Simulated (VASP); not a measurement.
# Si in VASP: further runs

Runs on Si. Level: PBE. Tasks: electric field gradients.

All numbers are computed with VASP 6.6.1; they aren't measurements. Logs are shortened: lines on timing, memory, paths and dates and some standing lists are left out, and cuts for length are marked.

## (1) The cell of the first run

The cell holds a slab with vacuum, 1 atom: a = 2.407 Å, b = 2.407 Å, c = 16.000 Å, α = 90.00°, β = 90.00°, γ = 90.00°.

## (2) Electric field gradients, PBE

File INCAR:

```
  PREC = Accurate
  ENCUT = 400
  EDIFF = 1E-8
  ISMEAR = -1
  SIGMA = 0.05
  LREAL = F
  LASPH = T
  NELM = 120
  ALGO = Normal
  ISIF = 2
  LWAVE = F
  LCHARG = F
  LDIPOL = T
  IDIPOL = 3
  DIPOL = 0.5 0.5 0.500
  GGA = PE
  LEFG = T
  NBANDS = 8
  GGA_COMPAT = F
  NELMDL = -8
```

File KPOINTS:

```
Automatic mesh
0
Gamma
  17 17 1
```

File POSCAR:

```
Si
1.0
    2.4066861175      0.0000000000      0.0000000000
    0.0000000000      2.4066861175      0.0000000000
    0.0000000000      0.0000000000     16.0000000000
Si
1
Direct
    0.0000000000      0.0000000000      0.5000000000
```

Potentials or basis: VASP PAW PBE potentials, release 64 (Si).

Launch:

```
$ cat potpaw_PBE.64/Si/POTCAR > POTCAR
$ mpirun -np 1 vasp_std > vasp.out
```

OUTCAR:

```text
PREC = Accurate
   ENCUT = 400
   EDIFF = 1E-8
   ISMEAR = -1
   LREAL = F
   LASPH = T
   NELM = 120
   ISIF = 2
   GGA = PE
   NELMDL = -8

 ion  position               nearest neighbor table
   1  0.000  0.000  0.500-

  LATTYP: Found a simple tetragonal cell.
 ALAT       =     2.4066861175
 C/A-ratio  =     6.6481457152

  Lattice vectors:

 A1 = (   2.4066861175,   0.0000000000,   0.0000000000)
 A2 = (   0.0000000000,   2.4066861175,   0.0000000000)
 A3 = (   0.0000000000,   0.0000000000,  16.0000000000)

Analysis of symmetry for initial positions (statically):
=====================================================================
 Subroutine PRICEL returns:
 Original cell was already a primitive cell.

 Routine SETGRP: Setting up the symmetry group for a
 simple tetragonal supercell.

 Subroutine GETGRP returns: Found 16 space group operations
 (whereof 16 operations were pure point group operations)
 out of a pool of 16 trial point group operations.

The static configuration has the point symmetry D_4h.

Analysis of symmetry for dynamics (positions and initial velocities):
=====================================================================
 Subroutine PRICEL returns:
 Original cell was already a primitive cell.

 Routine SETGRP: Setting up the symmetry group for a
 simple tetragonal supercell.

 Subroutine GETGRP returns: Found 16 space group operations
 (whereof 16 operations were pure point group operations)
 out of a pool of 16 trial point group operations.

The dynamic configuration has the point symmetry D_4h.

 Subroutine INISYM returns: Found 16 space group operations
 (whereof 16 operations are pure point group operations),
 and found     1 'primitive' translations

----------------------------------------------------------------------------------------

                                     Primitive cell

  volume of cell :      92.6742

  direct lattice vectors                    reciprocal lattice vectors
     2.406686118  0.000000000  0.000000000     0.415509107  0.000000000  0.000000000
     0.000000000  2.406686118  0.000000000     0.000000000  0.415509107  0.000000000
     0.000000000  0.000000000 16.000000000     0.000000000  0.000000000  0.062500000

  length of vectors
     2.406686118  2.406686118 16.000000000     0.415509107  0.415509107  0.062500000

  position of ions in fractional coordinates (direct lattice)
     0.000000000  0.000000000  0.500000000

  ion indices of the primitive-cell ions
   primitive index   ion index
                 1           1

----------------------------------------------------------------------------------------

 KPOINTS: Automatic mesh

Automatic generation of k-mesh.
 Grid dimensions read from file:
 generate k-points for:   17   17    1

 Generating k-lattice:

  Cartesian coordinates                     Fractional coordinates (reciprocal lattice)
     0.024441712  0.000000000  0.000000000     0.058823529  0.000000000  0.000000000
     0.000000000  0.024441712  0.000000000     0.000000000  0.058823529  0.000000000
     0.000000000  0.000000000  0.062500000     0.000000000  0.000000000  1.000000000

  Length of vectors
     0.024441712  0.024441712  0.062500000

  Shift w.r.t. Gamma in fractional coordinates (k-lattice)
     0.000000000  0.000000000  0.000000000

 Subroutine IBZKPT returns following result:
 ===========================================

 Found     45 irreducible k-points:

 Following reciprocal coordinates:
            Coordinates               Weight
  0.000000  0.000000  0.000000      1.000000
  0.058824  0.000000  0.000000      4.000000
  0.117647  0.000000  0.000000      4.000000
  0.176471  0.000000  0.000000      4.000000
  0.235294  0.000000  0.000000      4.000000
  0.294118  0.000000  0.000000      4.000000
[... 16 lines left out ...]
  0.411765  0.117647  0.000000      8.000000
  0.470588  0.117647  0.000000      8.000000
 [... further k-points ...]
   k-points           NKPTS =     45   k-points in BZ     NKDIM =     45   number of bands    NBANDS=      8
   number of dos      NEDOS =    301   number of ions     NIONS =      1
   total plane-waves  NPLWV =  27648
   dimension x,y,z NGX =    16 NGY =   16 NGZ =  108
   dimension x,y,z NGXF=    32 NGYF=   32 NGZF=  216
   ions per type =               1
   NGX,Y,Z   is equivalent  to a cutoff of  11.05, 11.05, 11.22 a.u.
   NGXF,Y,Z  is equivalent  to a cutoff of  22.10, 22.10, 22.44 a.u.
 SYSTEM =  unknown system
   PREC   = accura    normal or accurate (medium, high low for compatibility)
   ISTART =      0    job   : 0-new  1-cont  2-samecut
   ICHARG =      2    charge: 1-file 2-atom 10-const
   ISPIN  =      1    spin polarized calculation?
   LNONCOLLINEAR =      F non collinear calculations
   LSORBIT =      F    spin-orbit coupling
   LASPH  =      T    aspherical Exc in radial PAW
   ENCUT  =  400.0 eV  29.40 Ry    5.42 a.u.   3.92  3.92 26.09*2*pi/ulx,y,z
   NELM   =    120;   NELMIN=  2; NELMDL= -8     # of ELM steps
   EDIFF  = 0.1E-07   stopping-criterion for ELM
   LREAL  =      F    real-space projection
   EDIFFG = 0.1E-06   stopping-criterion for IOM
   NSW    =      0    number of steps for IOM
   IBRION =     -1    ionic relax: 0-MD 1-quasi-New 2-CG
   NFREE  =      0    steps in history (QN), initial steepest desc. (CG)
   ISIF   =      2    stress and relaxation
   ISYM   =      2    0-nonsym 1-usesym 2-fastsym
   POTIM  = 0.5000    time-step for ionic-motion
   TEBEG  =    0.0;   TEEND  =   0.0 temperature during run
   PSTRESS=    0.0 pullay stress
   NELECT =       4.0000    total number of electrons
   NUPDOWN=      -1.0000    fix difference up-down
   EMIN   =  10.00;   EMAX   =-10.00  energy-range for DOS
   EFERMI =   0.00;   METHOD = LEGACY
   ISMEAR =    -1;   SIGMA  =   0.05  broadening in eV -4-tet -1-fermi 0-gaus
   EFERMI_NEDOS =   21; number of points for ismear=-14 and -15
   IALGO  =     38    algorithm
   IMIX   =      4    mixing-type and parameters
     AMIX     =   0.40;   BMIX     =  1.00
     AMIX_MAG =   1.60;   BMIX_MAG =  1.00
  volume/ion in A,a.u.               =      92.67       625.40
  Fermi-wavevector in a.u.,A,eV,Ry     =   0.574260  1.085194  4.486854  0.329774
  Thomas-Fermi vector in A             =   1.615876
   LORBIT       =      0    0 simple, 1 ext, 2 COOP (PROOUT), +10 PAW based schemes
   GGA     = PE    functional components
   LHFCALC =     F    Hartree Fock is set to
   AEXX    =    0.0000 exact exchange contribution
   IVDW    =     0    specifies the selected vdW correction
   LEPSILON=     F    determine dielectric tensor
   LRPA    =     F    only Hartree local field effects (RPA)
 non-spin polarized calculation
  energy-cutoff  :      400.00
  volume of cell :       92.67
 maximum number of plane-waves:      1724
 NGX is ok and might be reduce to    16
   NGX =  7   NGY =  7   NGZ = 53

 dipolmoment           0.000000      0.000000     -0.000000 electrons x Angstroem

 number of electron       3.9999999 magnetization

 dipolmoment           0.000000      0.000000      0.000000 electrons x Angstroem

 Free energy of the ion-electron system (eV)
  ---------------------------------------------------
  ext. energy  EPLUGINS =         0.00000000
  ---------------------------------------------------
  free energy    TOTEN  =        -4.52073581 eV

  energy without entropy =       -4.51520362  energy(sigma->0) =       -4.51796971

 E-fermi :  -2.4463     XC(G=0):  -2.8023

 val. band max:       -2.4557745335   @ k =   0.3529   0.3529   0.0000
 cond. band min:      -2.4303864810   @ k =   0.3529   0.1176   0.0000
 fundamental gap:      0.0253880526
 Fermi energy:        -2.4463183292

 k-point     1 :       0.0000    0.0000    0.0000
  band No.  band energies     occupation
      1     -14.0212      2.00000
      2      -5.6399      2.00000
      3       0.6503      0.00000
      4       2.1370      0.00000
      5       2.5175      0.00000
      6       4.5099      0.00000
      7       4.5101      0.00000
      8       6.8998      0.00000
[... 243 lines left out ...]
 k-point    24 :       0.4706    0.1176    0.0000
  band No.  band energies     occupation
      1      -8.3746      2.00000
      2      -6.8421      2.00000
      3      -0.6721      0.00000
      4       2.5101      0.00000
      5       6.3479      0.00000
      6       7.8554      0.00000
      7       8.2125      0.00000
      8       8.6500      0.00000

 [... further k-points ...]

------------------------ aborting loop because EDIFF is reached ----------------------------------------

 vacuum level on the upper side and lower side of the slab       (xc-potential included)        -0.053        -0.053

  FORCE on cell =-STRESS in cart. coord.  units (eV):
  Direction    XX          YY          ZZ          XY          YZ          ZX
  --------------------------------------------------------------------------------------
  -------------------------------------------------------------------------------------
  Total       -0.0545988     -0.0545988     -0.0023545      0.0000000      0.0000000     -0.0000000
  in kB       -0.9439185     -0.9439185     -0.0407061      0.0000000      0.0000000     -0.0000000
  external PRESSURE =      -0.6428477 kB  Pullay stress =       0.0000000 kB

 VOLUME and BASIS-vectors are now :
 -----------------------------------------------------------------------------
  energy-cutoff  :      400.00
  volume of cell :       92.67
      direct lattice vectors                 reciprocal lattice vectors
     2.406686118  0.000000000  0.000000000     0.415509107  0.000000000  0.000000000
     0.000000000  2.406686118  0.000000000     0.000000000  0.415509107  0.000000000
     0.000000000  0.000000000 16.000000000     0.000000000  0.000000000  0.062500000

 POSITION                                       TOTAL-FORCE (eV/Angst)
 -----------------------------------------------------------------------------------
      0.00000      0.00000      8.00000         0.000000      0.000000      0.000000
 -----------------------------------------------------------------------------------
    total drift:                               -0.000000     -0.000000      0.000000

  FREE ENERGIE OF THE ION-ELECTRON SYSTEM (eV)
  ---------------------------------------------------
  free  energy   TOTEN  =        -4.5207358061 eV

  energy  without entropy=       -4.5152036220  energy(sigma->0) =       -4.51796971

 Electric field gradients (V/A^2)
---------------------------------------------------------------------
 ion       V_xx      V_yy      V_zz      V_xy      V_xz      V_yz
---------------------------------------------------------------------
   1     -25.079   -25.079    50.157    -0.000     0.000    -0.000
---------------------------------------------------------------------

 Electric field gradients after diagonalization (V/A^2)
 (convention: |V_zz| > |V_xx| > |V_yy|)
----------------------------------------------------------------------
 ion       V_xx      V_yy      V_zz     asymmetry (V_yy - V_xx)/ V_zz
----------------------------------------------------------------------
   1     -25.079   -25.079    50.157       0.000
----------------------------------------------------------------------

           NMR quadrupolar parameters

 Cq : quadrupolar parameter    Cq=e*Q*V_zz/h
 eta: asymmetry parameters     (V_yy - V_xx)/ V_zz
 Q  : nuclear electric quadrupole moment in mb (millibarn)
----------------------------------------------------------------------
 ion       Cq(MHz)       eta       Q (mb)
----------------------------------------------------------------------
   1       0.121       0.000       1.000
----------------------------------------------------------------------

 vacuum level on the upper side and lower side of the slab         2.244         2.244
```

Run time: 20 s. Hardware: 1 thread of Intel Xeon 8481C, shared host; peak memory 0.17 GiB.

What came out:

```
Free energy                             : -4.5207 eV
Band gap on the k mesh                  : zero (bands 2 and 3 overlap by 1.15 eV)
Largest electric field gradient by atom : Si +50.2 V/Å²
```

Electric field gradients, principal values (V/Å²):
| atom | least | middle | greatest (by size) |
| --- | --- | --- | --- |
| 1 Si | -25.079 | -25.079 | 50.157 |

Caveat: without QUAD_EFG the Cq values of the log hold for a quadrupole moment of 1 mb, not for the nuclei.

(Continued in part 2 of 2.)

The gap in the log of VASP goes by the Fermi energy; the results here count the filled bands.